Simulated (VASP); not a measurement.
# Cr (Im-3m) in VASP: single point with PBE

Aim: the single point of Cr with PBE.

All numbers are computed with VASP 6.6.1; they aren't measurements. Logs are shortened: lines on timing, memory, paths and dates and some standing lists are left out, and cuts for length are marked.

## 1. The cell of the first run

The structure is cubic, space group Im-3m (No. 229). Conventional cell: a = 2.848 Å, b = 2.848 Å, c = 2.848 Å, α = 90.00°, β = 90.00°, γ = 90.00°. Within 3.3 Å of Cr (site symmetry m-3m) lie 14 Cr at 2.47 to 2.85 Å.

## 2. Single point, PBE

INCAR

```
SYSTEM = Cr
PREC = Accurate
ENCUT = 700
EDIFF = 1E-6
ISMEAR = 0
SIGMA = 0.1
LREAL = .False.
LASPH = .True.
NELM = 120
ALGO = Normal
ISIF = 2
LWAVE = .False.
LCHARG = .False.
GGA = PE
NBANDS = 13
GGA_COMPAT = .False.
```

KPOINTS

```
Automatic mesh
0
Gamma
  20 20 20
  0 0 0
```

POSCAR

```
Cr
1.0
   -1.4238877458      1.4238877458      1.4238877458
    1.4238877458     -1.4238877458      1.4238877458
    1.4238877458      1.4238877458     -1.4238877458
Cr
1
Direct
    0.0000000000      0.0000000000      0.0000000000
```

Potentials or basis: VASP PAW PBE potentials, release 64 (Cr_sv).

Command:

```bash
$ cat potpaw_PBE.64/Cr_sv/POTCAR > POTCAR
$ mpirun -np 1 vasp_std > vasp.out
```

OUTCAR:

```text
SYSTEM = Cr
   PREC = Accurate
   ENCUT = 700
   EDIFF = 1E-6
   ISMEAR = 0
   LREAL = .False.
   LASPH = .True.
   NELM = 120
   ISIF = 2
   GGA = PE

 ion  position               nearest neighbor table
   1  0.000  0.000  0.000-

  LATTYP: Found a body centered cubic cell.
 ALAT       =     2.8477754916

  Lattice vectors:

 A1 = (  -1.4238877458,   1.4238877458,   1.4238877458)
 A2 = (   1.4238877458,  -1.4238877458,   1.4238877458)
 A3 = (   1.4238877458,   1.4238877458,  -1.4238877458)

Analysis of symmetry for initial positions (statically):
=====================================================================
 Subroutine PRICEL returns:
 Original cell was already a primitive cell.

 Routine SETGRP: Setting up the symmetry group for a
 body centered cubic supercell.

 Subroutine GETGRP returns: Found 48 space group operations
 (whereof 48 operations were pure point group operations)
 out of a pool of 48 trial point group operations.

The static configuration has the point symmetry O_h .

Analysis of symmetry for dynamics (positions and initial velocities):
=====================================================================
 Subroutine PRICEL returns:
 Original cell was already a primitive cell.

 Routine SETGRP: Setting up the symmetry group for a
 body centered cubic supercell.

 Subroutine GETGRP returns: Found 48 space group operations
 (whereof 48 operations were pure point group operations)
 out of a pool of 48 trial point group operations.

The dynamic configuration has the point symmetry O_h .

 Subroutine INISYM returns: Found 48 space group operations
 (whereof 48 operations are pure point group operations),
 and found     1 'primitive' translations

----------------------------------------------------------------------------------------

                                     Primitive cell

  volume of cell :      11.5475

  direct lattice vectors                    reciprocal lattice vectors
    -1.423887746  1.423887746  1.423887746     0.000000000  0.351151277  0.351151277
     1.423887746 -1.423887746  1.423887746     0.351151277  0.000000000  0.351151277
     1.423887746  1.423887746 -1.423887746     0.351151277  0.351151277  0.000000000

  length of vectors
     2.466245920  2.466245920  2.466245920     0.496602898  0.496602898  0.496602898

  position of ions in fractional coordinates (direct lattice)
     0.000000000  0.000000000  0.000000000

  ion indices of the primitive-cell ions
   primitive index   ion index
                 1           1

----------------------------------------------------------------------------------------

 KPOINTS: Automatic mesh

Automatic generation of k-mesh.
 Grid dimensions read from file:
 generate k-points for:   20   20   20

 Generating k-lattice:

  Cartesian coordinates                     Fractional coordinates (reciprocal lattice)
     0.000000000  0.017557564  0.017557564     0.050000000  0.000000000  0.000000000
     0.017557564  0.000000000  0.017557564     0.000000000  0.050000000  0.000000000
     0.017557564  0.017557564  0.000000000     0.000000000  0.000000000  0.050000000

  Length of vectors
     0.024830145  0.024830145  0.024830145

  Shift w.r.t. Gamma in fractional coordinates (k-lattice)
     0.000000000  0.000000000  0.000000000

 Subroutine IBZKPT returns following result:
 ===========================================

 Found    256 irreducible k-points:

 Following reciprocal coordinates:
            Coordinates               Weight
  0.000000  0.000000  0.000000      1.000000
  0.050000  0.000000  0.000000     12.000000
  0.100000  0.000000  0.000000     12.000000
  0.150000  0.000000  0.000000     12.000000
  0.200000  0.000000  0.000000     12.000000
  0.250000  0.000000  0.000000     12.000000
[... 16 lines left out ...]
  0.200000  0.100000  0.000000     48.000000
  0.250000  0.100000 -0.000000     48.000000
 [... further k-points ...]
   k-points           NKPTS =    256   k-points in BZ     NKDIM =    256   number of bands    NBANDS=     13
   number of dos      NEDOS =    301   number of ions     NIONS =      1
   total plane-waves  NPLWV =  13824
   dimension x,y,z NGX =    24 NGY =   24 NGZ =   24
   dimension x,y,z NGXF=    48 NGYF=   48 NGZF=   48
   ions per type =               1
   NGX,Y,Z   is equivalent  to a cutoff of  16.18, 16.18, 16.18 a.u.
   NGXF,Y,Z  is equivalent  to a cutoff of  32.36, 32.36, 32.36 a.u.
 SYSTEM =  Cr
   PREC   = accura    normal or accurate (medium, high low for compatibility)
   ISTART =      0    job   : 0-new  1-cont  2-samecut
   ICHARG =      2    charge: 1-file 2-atom 10-const
   ISPIN  =      1    spin polarized calculation?
   LNONCOLLINEAR =      F non collinear calculations
   LSORBIT =      F    spin-orbit coupling
   LASPH  =      T    aspherical Exc in radial PAW
   ENCUT  =  700.0 eV  51.45 Ry    7.17 a.u.   5.32  5.32  5.32*2*pi/ulx,y,z
   NELM   =    120;   NELMIN=  2; NELMDL= -5     # of ELM steps
   EDIFF  = 0.1E-05   stopping-criterion for ELM
   LREAL  =      F    real-space projection
   EDIFFG = 0.1E-04   stopping-criterion for IOM
   NSW    =      0    number of steps for IOM
   IBRION =     -1    ionic relax: 0-MD 1-quasi-New 2-CG
   NFREE  =      0    steps in history (QN), initial steepest desc. (CG)
   ISIF   =      2    stress and relaxation
   ISYM   =      2    0-nonsym 1-usesym 2-fastsym
   POTIM  = 0.5000    time-step for ionic-motion
   TEBEG  =    0.0;   TEEND  =   0.0 temperature during run
   PSTRESS=    0.0 pullay stress
   NELECT =      14.0000    total number of electrons
   NUPDOWN=      -1.0000    fix difference up-down
   EMIN   =  10.00;   EMAX   =-10.00  energy-range for DOS
   EFERMI =   0.00;   METHOD = LEGACY
   ISMEAR =     0;   SIGMA  =   0.10  broadening in eV -4-tet -1-fermi 0-gaus
   EFERMI_NEDOS =   21; number of points for ismear=-14 and -15
   IALGO  =     38    algorithm
   IMIX   =      4    mixing-type and parameters
     AMIX     =   0.40;   BMIX     =  1.00
     AMIX_MAG =   1.60;   BMIX_MAG =  1.00
  volume/ion in A,a.u.               =      11.55        77.93
  Fermi-wavevector in a.u.,A,eV,Ry     =   1.745642  3.298784 41.460554  3.047265
  Thomas-Fermi vector in A             =   2.817289
   LORBIT       =      0    0 simple, 1 ext, 2 COOP (PROOUT), +10 PAW based schemes
   GGA     = PE    functional components
   LHFCALC =     F    Hartree Fock is set to
   AEXX    =    0.0000 exact exchange contribution
   IVDW    =     0    specifies the selected vdW correction
   LEPSILON=     F    determine dielectric tensor
   LRPA    =     F    only Hartree local field effects (RPA)
 non-spin polarized calculation
 Gauss-broadening in eV      SIGMA  =   0.10
  energy-cutoff  :      700.00
  volume of cell :       11.55
 maximum number of plane-waves:       498
 NGX is ok and might be reduce to    24
   NGX = 11   NGY = 11   NGZ = 11

 number of electron      13.9999995 magnetization

 Free energy of the ion-electron system (eV)
  ---------------------------------------------------
  ext. energy  EPLUGINS =         0.00000000
  ---------------------------------------------------
  free energy    TOTEN  =        -9.61288269 eV

  energy without entropy =       -9.60938856  energy(sigma->0) =       -9.61113563

 E-fermi :  14.0229     XC(G=0): -13.7382

 val. band max:       14.0157043522   @ k =   0.1000   0.0500   0.0500
 cond. band min:      14.0387397835   @ k =  -0.1500   0.2000   0.1000
 fundamental gap:      0.0230354313
 Fermi energy:        14.0229357435

 k-point     1 :       0.0000    0.0000    0.0000
  band No.  band energies     occupation
      1     -57.9226      2.00000
      2     -28.6782      2.00000
      3     -28.6782      2.00000
      4     -28.6782      2.00000
      5       6.1005      2.00000
      6      13.0946      2.00000
      7      13.0946      2.00000
      8      13.0946      2.00000
      9      15.1610      0.00000
     10      15.1610      0.00000
     11      36.3712      0.00000
     12      36.3712      0.00000
     13      36.3712      0.00000

 k-point     2 :       0.0500    0.0000    0.0000
  band No.  band energies     occupation
      1     -57.9176      2.00000
      2     -28.7020      2.00000
      3     -28.6856      2.00000
      4     -28.6785      2.00000
      5       6.2100      2.00000
      6      13.0515      2.00000
      7      13.0878      2.00000
      8      13.1694      2.00000
      9      15.1118      0.00000
     10      15.1639      0.00000
     11      36.0783      0.00000
     12      36.3339      0.00000
     13      36.4381      0.00000

 k-point     3 :       0.1000    0.0000    0.0000
  band No.  band energies     occupation
      1     -57.9030      2.00000
      2     -28.7701      2.00000
      3     -28.7067      2.00000
      4     -28.6790      2.00000
      5       6.5318      2.00000
      6      12.9281      2.00000
      7      13.0574      2.00000
      8      13.3902      2.00000
      9      14.9903      0.00000
     10      15.1739      0.00000
     11      35.2662      0.00000
     12      36.1534      0.00000
     13      36.6258      0.00000

 k-point     4 :       0.1500    0.0000    0.0000
  band No.  band energies     occupation
      1     -57.8802      2.00000
      2     -28.8752      2.00000
      3     -28.7393      2.00000
      4     -28.6797      2.00000
      5       7.0422      2.00000
      6      12.7410      2.00000
      7      12.9811      2.00000
      8      13.7449      1.99992
      9      14.8645      0.00000
     10      15.1937      0.00000
     11      34.0424      0.00000
     12      35.6920      0.00000
     13      36.8980      0.00000

 k-point     5 :       0.2000    0.0000    0.0000
  band No.  band energies     occupation
      1     -57.8513      2.00000
      2     -29.0063      2.00000
      3     -28.7802      2.00000
      4     -28.6806      2.00000
      5       7.6939      2.00000
      6      12.5128      2.00000
      7      12.8597      2.00000
      8      14.2125      0.00734
      9      14.8035      0.00000
     10      15.2262      0.00000
     11      32.4994      0.00000
     12      34.9286      0.00000
     13      37.2075      0.00000
[... 257 lines left out ...]
 k-point    22 :       0.1500    0.1000    0.0000
  band No.  band energies     occupation
      1     -57.8398      2.00000
      2     -29.0496      2.00000
      3     -28.7782      2.00000
      4     -28.7078      2.00000
      5       7.9736      2.00000
      6      12.5125      2.00000
      7      12.6418      2.00000
      8      14.5025      0.00000
      9      14.6809      0.00000
     10      15.3279      0.00000
     11      32.4542      0.00000
     12      33.8793      0.00000
     13      37.5698      0.00000

 k-point    23 :       0.2000    0.1000    0.0000
  band No.  band energies     occupation
      1     -57.8092      2.00000
      2     -29.1765      2.00000
      3     -28.8280      2.00000
      4     -28.7112      2.00000
      5       8.6710      2.00000
      6      12.2699      2.00000
      7      12.5217      2.00000
      8      14.6893      0.00000
      9      15.0861      0.00000
     10      15.4097      0.00000
     11      30.8216      0.00000
     12      32.9652      0.00000
     13      37.5018      0.00000

 k-point    24 :       0.2500    0.1000   -0.0000
  band No.  band energies     occupation
      1     -57.7785      2.00000
      2     -29.3010      2.00000
      3     -28.8797      2.00000
      4     -28.7136      2.00000
      5       9.2914      2.00000
      6      12.0391      2.00000
      7      12.5496      2.00000
      8      14.7824      0.00000
      9      15.4410      0.00000
     10      15.7725      0.00000
     11      29.0133      0.00000
     12      32.1441      0.00000
     13      36.5196      0.00000

 [... further k-points ...]

------------------------ aborting loop because EDIFF is reached ----------------------------------------

  FORCE on cell =-STRESS in cart. coord.  units (eV):
  Direction    XX          YY          ZZ          XY          YZ          ZX
  --------------------------------------------------------------------------------------
  -------------------------------------------------------------------------------------
  Total       -0.0827569     -0.0827569     -0.0827569      0.0000000     -0.0000000      0.0000000
  in kB      -11.4822621    -11.4822621    -11.4822621      0.0000000     -0.0000000      0.0000000
  external PRESSURE =     -11.4822621 kB  Pullay stress =       0.0000000 kB

 VOLUME and BASIS-vectors are now :
 -----------------------------------------------------------------------------
  energy-cutoff  :      700.00
  volume of cell :       11.55
      direct lattice vectors                 reciprocal lattice vectors
    -1.423887746  1.423887746  1.423887746     0.000000000  0.351151277  0.351151277
     1.423887746 -1.423887746  1.423887746     0.351151277  0.000000000  0.351151277
     1.423887746  1.423887746 -1.423887746     0.351151277  0.351151277  0.000000000

 POSITION                                       TOTAL-FORCE (eV/Angst)
 -----------------------------------------------------------------------------------
      0.00000      0.00000      0.00000         0.000000      0.000000     -0.000000
 -----------------------------------------------------------------------------------
    total drift:                               -0.000000      0.000000     -0.000000

  FREE ENERGIE OF THE ION-ELECTRON SYSTEM (eV)
  ---------------------------------------------------
  free  energy   TOTEN  =        -9.6128826880 eV

  energy  without entropy=       -9.6093885629  energy(sigma->0) =       -9.61113563
```

Run time: 62 s. Hardware: 1 thread of AMD EPYC 7R43 (Zen 3), shared host; peak memory 0.14 GiB.

What came out:

```
Free energy            : -9.6129 eV
Pressure               : -1.1 GPa
Band gap on the k mesh : zero (bands 7 and 8 overlap by 3.37 eV)
```

Caveat: the run has no spin polarisation. Spin polarisation is off, so any magnetic state and its effect on volume and gap are missing.

The gap in the log of VASP goes by the Fermi energy; the results here count the filled bands.